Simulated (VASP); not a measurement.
# ScAlN2 (P4/mmm) in VASP: further runs

Aim: see how the results for ScAlN2 move with the level of theory and the settings. Levels: PBEsol, r2SCAN, HSE06. Tasks: single point.

Everything below comes from runs of VASP 6.6.1. Logs are shortened: lines on timing, memory, paths and dates and some standing lists are left out, and cuts for length are marked.

## Step 1: The cell of the first run

It takes space group P4/mmm (No. 123, tetragonal). Conventional cell: a = 3.045 Å, b = 3.045 Å, c = 4.319 Å, α = 90.00°, β = 90.00°, γ = 90.00°. Sc (site symmetry 4/mmm) has 6 N at 2.15 to 2.16 Å within 2.8 Å. Within 2.8 Å of N (site symmetry 4/mmm) lie 4 Al at 2.15 Å and 2 Sc at 2.16 Å. N (site symmetry 4/mmm) has 4 Sc at 2.15 Å and 2 Al at 2.16 Å within 2.8 Å. Al (site symmetry 4/mmm) has 6 N at 2.15 to 2.16 Å within 2.8 Å.

## Step 2: Single point, PBEsol

Input file INCAR:

```
PREC = Accurate ; ENCUT = 600
EDIFF = 1E-6 ; ISMEAR = 0
SIGMA = 0.01 ; LREAL = False
LASPH = True ; NELM = 120
ALGO = Normal ; ISIF = 2
LWAVE = False ; LCHARG = False
GGA = PS ; NBANDS = 20
GGA_COMPAT = False
```

Input file KPOINTS:

```
Automatic mesh
0
Gamma
  4 4 4
```

Input file POSCAR:

```
ScAlN2
1.0
    3.0446085499      0.0000000000      0.0000000000
    0.0000000000      3.0446085499      0.0000000000
    0.0000000000      0.0000000000      4.3189807773
Sc N Al
1 2 1
Direct
    0.0000000000      0.0000000000      0.0000000000
    0.0000000000      0.0000000000      0.5000000000
    0.5000000000      0.5000000000      0.0000000000
    0.5000000000      0.5000000000      0.5000000000
```

Potentials or basis: VASP PAW PBE potentials, release 64 (Sc_sv, N, Al).

On the command line:

```
> cat potpaw_PBE.64/Sc_sv/POTCAR potpaw_PBE.64/N/POTCAR potpaw_PBE.64/Al/POTCAR > POTCAR
> mpirun -np 1 vasp_std > vasp.out
```

OUTCAR:

```text
PREC = Accurate
   ENCUT = 600
   EDIFF = 1E-6
   ISMEAR = 0
   LREAL = False
   LASPH = True
   NELM = 120
   ISIF = 2
   GGA = PS

 ion  position               nearest neighbor table
   1  0.000  0.000  0.000-   3 2.15   3 2.15   3 2.15   3 2.15   2 2.16   2 2.16   4 3.05   4 3.05
                             4 3.05   4 3.05   4 3.05   4 3.05   4 3.05   4 3.05
   2  0.000  0.000  0.500-   4 2.15   4 2.15   4 2.15   4 2.15   1 2.16   1 2.16
   3  0.500  0.500  0.000-   1 2.15   1 2.15   1 2.15   1 2.15   4 2.16   4 2.16
   4  0.500  0.500  0.500-   2 2.15   2 2.15   2 2.15   2 2.15   3 2.16   3 2.16   1 3.05   1 3.05
                             1 3.05   1 3.05   1 3.05   1 3.05   1 3.05   1 3.05

  LATTYP: Found a simple tetragonal cell.
 ALAT       =     3.0446085499
 C/A-ratio  =     1.4185668556

  Lattice vectors:

 A1 = (   3.0446085499,   0.0000000000,   0.0000000000)
 A2 = (   0.0000000000,   3.0446085499,   0.0000000000)
 A3 = (   0.0000000000,   0.0000000000,   4.3189807773)

Analysis of symmetry for initial positions (statically):
=====================================================================
 Subroutine PRICEL returns:
 Original cell was already a primitive cell.

 Routine SETGRP: Setting up the symmetry group for a
 simple tetragonal supercell.

 Subroutine GETGRP returns: Found 16 space group operations
 (whereof 16 operations were pure point group operations)
 out of a pool of 16 trial point group operations.

The static configuration has the point symmetry D_4h.

Analysis of symmetry for dynamics (positions and initial velocities):
=====================================================================
 Subroutine PRICEL returns:
 Original cell was already a primitive cell.

 Routine SETGRP: Setting up the symmetry group for a
 simple tetragonal supercell.

 Subroutine GETGRP returns: Found 16 space group operations
 (whereof 16 operations were pure point group operations)
 out of a pool of 16 trial point group operations.

The dynamic configuration has the point symmetry D_4h.

 Subroutine INISYM returns: Found 16 space group operations
 (whereof 16 operations are pure point group operations),
 and found     1 'primitive' translations

----------------------------------------------------------------------------------------

                                     Primitive cell

  volume of cell :      40.0354

[... 84 lines left out ...]
   NELM   =    120;   NELMIN=  2; NELMDL= -5     # of ELM steps
   EDIFF  = 0.1E-05   stopping-criterion for ELM
   LREAL  =      F    real-space projection
   EDIFFG = 0.1E-04   stopping-criterion for IOM
   NSW    =      0    number of steps for IOM
   IBRION =     -1    ionic relax: 0-MD 1-quasi-New 2-CG
   NFREE  =      0    steps in history (QN), initial steepest desc. (CG)
   ISIF   =      2    stress and relaxation
   ISYM   =      2    0-nonsym 1-usesym 2-fastsym
   POTIM  = 0.5000    time-step for ionic-motion
   TEBEG  =    0.0;   TEEND  =   0.0 temperature during run
   PSTRESS=    0.0 pullay stress
   NELECT =      24.0000    total number of electrons
   NUPDOWN=      -1.0000    fix difference up-down
   EMIN   =  10.00;   EMAX   =-10.00  energy-range for DOS
   EFERMI =   0.00;   METHOD = LEGACY
   ISMEAR =     0;   SIGMA  =   0.01  broadening in eV -4-tet -1-fermi 0-gaus
   EFERMI_NEDOS =   21; number of points for ismear=-14 and -15
   IALGO  =     38    algorithm
   IMIX   =      4    mixing-type and parameters
     AMIX     =   0.40;   BMIX     =  1.00
     AMIX_MAG =   1.60;   BMIX_MAG =  1.00
  volume/ion in A,a.u.               =      10.01        67.54
  Fermi-wavevector in a.u.,A,eV,Ry     =   1.380375  2.608531 25.925030  1.905436
  Thomas-Fermi vector in A             =   2.505258
   LORBIT       =      0    0 simple, 1 ext, 2 COOP (PROOUT), +10 PAW based schemes
   GGA     = PS    functional components
   LHFCALC =     F    Hartree Fock is set to
   AEXX    =    0.0000 exact exchange contribution
   IVDW    =     0    specifies the selected vdW correction
   LEPSILON=     F    determine dielectric tensor
   LRPA    =     F    only Hartree local field effects (RPA)
 non-spin polarized calculation
 Gauss-broadening in eV      SIGMA  =   0.01
  energy-cutoff  :      600.00
  volume of cell :       40.04
 maximum number of plane-waves:      1368
   NGX = 13   NGY = 13   NGZ = 17

 number of electron      24.0000006 magnetization

 Free energy of the ion-electron system (eV)
  ---------------------------------------------------
  ext. energy  EPLUGINS =         0.00000000
  ---------------------------------------------------
  free energy    TOTEN  =       -33.94129310 eV

  energy without entropy =      -33.94129310  energy(sigma->0) =      -33.94129310

 E-fermi :   7.5478     XC(G=0): -12.1924

 val. band max:        7.4465587549   @ k =   0.0000   0.0000   0.0000
 cond. band min:       7.9838821027   @ k =   0.0000   0.0000   0.0000
 fundamental gap:      0.5373233478
 Fermi energy:         7.5477823803

 k-point     1 :       0.0000    0.0000    0.0000
  band No.  band energies     occupation
      1     -40.1330      2.00000
      2     -19.0416      2.00000
      3     -18.7378      2.00000
      4     -18.7378      2.00000
      5      -8.2180      2.00000
      6      -5.7921      2.00000
[... 403 lines left out ...]
     19      16.6870      0.00000
     20      16.6924      0.00000

------------------------ aborting loop because EDIFF is reached ----------------------------------------

  FORCE on cell =-STRESS in cart. coord.  units (eV):
  Direction    XX          YY          ZZ          XY          YZ          ZX
  --------------------------------------------------------------------------------------
  -------------------------------------------------------------------------------------
  Total       -0.2098161     -0.2098161     -0.4293578      0.0000000     -0.0000000      0.0000000
  in kB       -8.3966342     -8.3966342    -17.1824768      0.0000000     -0.0000000      0.0000000
  external PRESSURE =     -11.3252484 kB  Pullay stress =       0.0000000 kB

 VOLUME and BASIS-vectors are now :
 -----------------------------------------------------------------------------
  energy-cutoff  :      600.00
  volume of cell :       40.04
      direct lattice vectors                 reciprocal lattice vectors
     3.044608550  0.000000000  0.000000000     0.328449449  0.000000000  0.000000000
     0.000000000  3.044608550  0.000000000     0.000000000  0.328449449  0.000000000
     0.000000000  0.000000000  4.318980777     0.000000000  0.000000000  0.231536108

 POSITION                                       TOTAL-FORCE (eV/Angst)
 -----------------------------------------------------------------------------------
      0.00000      0.00000      0.00000         0.000000      0.000000      0.000000
      0.00000      0.00000      2.15949         0.000000      0.000000      0.000000
      1.52230      1.52230      0.00000         0.000000      0.000000      0.000000
      1.52230      1.52230      2.15949         0.000000      0.000000      0.000000
 -----------------------------------------------------------------------------------
    total drift:                                0.000000     -0.000000     -0.000000

  FREE ENERGIE OF THE ION-ELECTRON SYSTEM (eV)
  ---------------------------------------------------
  free  energy   TOTEN  =       -33.9412931017 eV

  energy  without entropy=      -33.9412931017  energy(sigma->0) =      -33.94129310
```

OSZICAR:

```text
N       E                     dE             d eps       ncg     rms          rms(c)
DAV:   1     0.217455900530E+03    0.21746E+03   -0.12095E+04   736   0.140E+03
DAV:   2    -0.181043815448E+02   -0.23556E+03   -0.22867E+03   760   0.394E+02
DAV:   3    -0.390864978240E+02   -0.20982E+02   -0.19842E+02  1048   0.112E+02
DAV:   4    -0.397851539664E+02   -0.69866E+00   -0.69596E+00  1060   0.199E+01
DAV:   5    -0.397923620779E+02   -0.72081E-02   -0.72035E-02   972   0.203E+00    0.184E+01
DAV:   6    -0.340595301980E+02    0.57328E+01   -0.23323E+01  1168   0.433E+01    0.782E+00
DAV:   7    -0.340122329658E+02    0.47297E-01   -0.11035E+00   960   0.800E+00    0.526E+00
DAV:   8    -0.339490151404E+02    0.63218E-01   -0.23163E-01  1120   0.453E+00    0.109E+00
DAV:   9    -0.339417999011E+02    0.72152E-02   -0.18135E-02   944   0.954E-01    0.387E-01
DAV:  10    -0.339414234719E+02    0.37643E-03   -0.69367E-03  1140   0.826E-01    0.161E-01
DAV:  11    -0.339412923819E+02    0.13109E-03   -0.61875E-04  1128   0.238E-01    0.397E-02
DAV:  12    -0.339412947432E+02   -0.23613E-05   -0.31800E-05   992   0.470E-02    0.165E-02
DAV:  13    -0.339412931948E+02    0.15485E-05   -0.98947E-06   924   0.219E-02    0.307E-03
DAV:  14    -0.339412931017E+02    0.93068E-07   -0.55112E-07   496   0.731E-03
   1 F= -.33941293E+02 E0= -.33941293E+02  d E =-.559109E-48
```

It took 16 s on 1 thread of AMD EPYC 7R43 (Zen 3), shared host; peak memory 0.13 GiB.

What came out:

* Free energy: -33.9413 eV
* Pressure: -1.1 GPa
* Band gap on the k mesh: 0.54 eV

Caveat: the k points lie up to 0.52 Å⁻¹ apart; semilocal functionals underestimate gaps, and a narrow one can read as zero; the PAW data sets were made with another functional, which shifts forces and pressure a little. A k mesh can miss the band edges.

## Step 3: Single point, r2SCAN

POSCAR is that of step 2.

Input file INCAR.step1:

```
SYSTEM = ScAlN2
ALGO = Normal ; EDIFF = 1E-5
ENCUT = 660 ; GGA = PE
GGA_COMPAT = .FALSE. ; ISMEAR = 0
LASPH = .TRUE. ; LCHARG = .FALSE.
LREAL = .FALSE. ; LWAVE = .TRUE.
NBANDS = 20 ; NELM = 120
PREC = Accurate ; SIGMA = 0.01
```

Input file INCAR.step2:

```
SYSTEM = ScAlN2
ALGO = Normal ; EDIFF = 1E-6
ENCUT = 660 ; GGA_COMPAT = .FALSE.
ISIF = 2 ; ISMEAR = 0
ISTART = 1 ; LASPH = .TRUE.
LCHARG = .FALSE. ; LMIXTAU = .TRUE.
LREAL = .FALSE. ; LWAVE = .FALSE.
METAGGA = R2SCAN ; NBANDS = 20
NELM = 120 ; PREC = Accurate
SIGMA = 0.01
```

Input file KPOINTS:

```
k-points
0
G
  4 4 4
  0 0 0
```

Potentials or basis: VASP PAW PBE potentials, release 64 (Sc_sv, N, Al).

On the command line:

```
> cat potpaw_PBE.64/Sc_sv/POTCAR potpaw_PBE.64/N/POTCAR potpaw_PBE.64/Al/POTCAR > POTCAR
> cp INCAR.step1 INCAR
> mpirun -np 1 vasp_std > vasp.out
> cp INCAR.step2 INCAR
> mpirun -np 1 vasp_std > vasp.out
```

Run time: 81 s. Hardware: 1 thread of AMD EPYC 7R43 (Zen 3), shared host; peak memory 0.15 GiB.

The run converged. Its results:

```
Free energy            : -42.8533 eV
Pressure               : 1.4 GPa
Band gap on the k mesh : 1.10 eV
```

Stress tensor (GPa, compression positive):
```
1.78 0.00 0.00
0.00 1.78 0.00
0.00 0.00 0.57
```

Levels at points of the mesh, in eV from the valence-band top:
| k point | band 10 | band 11 | band 12 | band 13 | band 14 | band 15 |
| --- | --- | --- | --- | --- | --- | --- |
| (0.00, 0.00, 0.00) | -0.05 | 0.00 | 0.00 | 1.10 | 3.06 | 4.37 |
| (0.50, 0.00, 0.00) | -3.00 | -1.72 | -1.34 | 4.96 | 5.23 | 5.77 |
| (0.50, 0.50, 0.00) | -1.28 | -1.28 | -0.82 | 1.66 | 1.66 | 2.85 |
| (0.00, 0.00, 0.50) | -2.28 | -0.50 | -0.50 | 1.37 | 5.06 | 5.78 |
| (0.50, 0.00, 0.50) | -2.96 | -1.70 | -1.54 | 5.47 | 5.74 | 5.99 |
| (0.50, 0.50, 0.50) | -2.95 | -2.28 | -2.28 | 4.43 | 4.43 | 6.38 |

Caveat: the k points lie up to 0.52 Å⁻¹ apart; the PAW data sets were made with another functional, which shifts forces and pressure a little.

## Step 4: Single point, HSE06

POSCAR is that of step 3.

Input file INCAR.step1:

```
SYSTEM = ScAlN2
  PREC = Accurate
  ENCUT = 520
  EDIFF = 1E-5
  ISMEAR = 0
  SIGMA = 0.01
  LREAL = .FALSE.
  LASPH = .TRUE.
  NELM = 120
  ALGO = Normal
  ISIF = 2
  LWAVE = .TRUE.
  LCHARG = .FALSE.
  GGA = PE
  NBANDS = 20
  GGA_COMPAT = .FALSE.
```

Input file INCAR.step2:

```
SYSTEM = ScAlN2
  PREC = Accurate
  ENCUT = 520
  EDIFF = 1E-6
  ISMEAR = 0
  SIGMA = 0.01
  LREAL = .FALSE.
  LASPH = .TRUE.
  NELM = 120
  ALGO = Normal
  ISIF = 2
  LWAVE = .FALSE.
  LCHARG = .FALSE.
  GGA = PE
  LHFCALC = .TRUE.
  HFSCREEN = 0.2079
  PRECFOCK = Normal
  ISTART = 1
  NBANDS = 20
  GGA_COMPAT = .FALSE.
```

Input file KPOINTS:

```
Automatic mesh
0
G
  4 4 4
  0 0 0
```

On the command line:

```
> cat potpaw_PBE.64/Sc_sv/POTCAR potpaw_PBE.64/N/POTCAR potpaw_PBE.64/Al/POTCAR > POTCAR
> cp INCAR.step1 INCAR
> mpirun -np 1 vasp_std > vasp.out
> cp INCAR.step2 INCAR
> mpirun -np 1 vasp_std > vasp.out
```

Run time: 31 min. Hardware: 1 thread of AMD EPYC 7R43 (Zen 3), shared host; peak memory 0.24 GiB.

The run converged. Its results:

```yaml
Free_energy: -38.1468 eV
Pressure: -0.3 GPa
Band_gap_on_the_k_mesh: 1.83 eV
```

Stress tensor (GPa, compression positive):
```
 0.18  0.00  0.00
 0.00  0.18  0.00
 0.00  0.00 -1.16
```

Levels at points of the mesh, in eV from the valence-band top:
```csv
k point,band 8,band 9,band 10,band 11,band 12,band 13,band 14,band 15,band 16,band 17
"(0.00, 0.00, 0.00)",-2.30,-2.30,-0.05,0.00,0.00,1.83,3.59,5.49,5.49,6.10
"(0.50, 0.00, 0.00)",-4.95,-4.84,-3.19,-1.97,-1.29,6.17,6.36,6.97,8.08,8.15
"(0.50, 0.50, 0.00)",-6.05,-3.17,-1.45,-1.45,-0.98,2.41,2.41,3.29,7.38,8.15
"(0.00, 0.00, 0.50)",-4.26,-2.34,-2.34,-0.57,-0.57,2.15,6.13,6.72,7.06,7.06
"(0.50, 0.00, 0.50)",-5.59,-3.27,-3.14,-1.67,-1.47,6.03,6.86,6.97,7.28,7.34
"(0.50, 0.50, 0.50)",-6.08,-4.36,-3.21,-2.60,-2.60,5.52,5.52,7.03,8.16,8.49
```

Caveat: the k points lie up to 0.52 Å⁻¹ apart; the PAW data sets were made with another functional, which shifts forces and pressure a little.

## Step 5: Overview

```tsv
level	cutoff (eV)	grid for exact exchange (PRECFOCK)	share of exact exchange	screening parameter	gap on the mesh (eV)	pressure (GPa)
PBEsol	600	-	-	-	0.54	-1.1
r2SCAN	660	-	-	-	1.10	1.4
HSE06	520	Normal	0.25	0.2079 1/Å	1.83	-0.3
```

Alike in all rows: task single point; potentials or basis VASP PAW PBE potentials, release 64 (Sc_sv, N, Al); no spin polarisation; cell as given; k mesh 4 × 4 × 4; smearing gaussian 0.01 eV.

Caveats: all runs use coarse meshes; the PAW data sets were made with another functional, which shifts forces and pressure a little; semilocal functionals underestimate gaps, and a narrow one can read as zero (at least some runs).

Absolute energies hang on the potentials; compare differences alone.
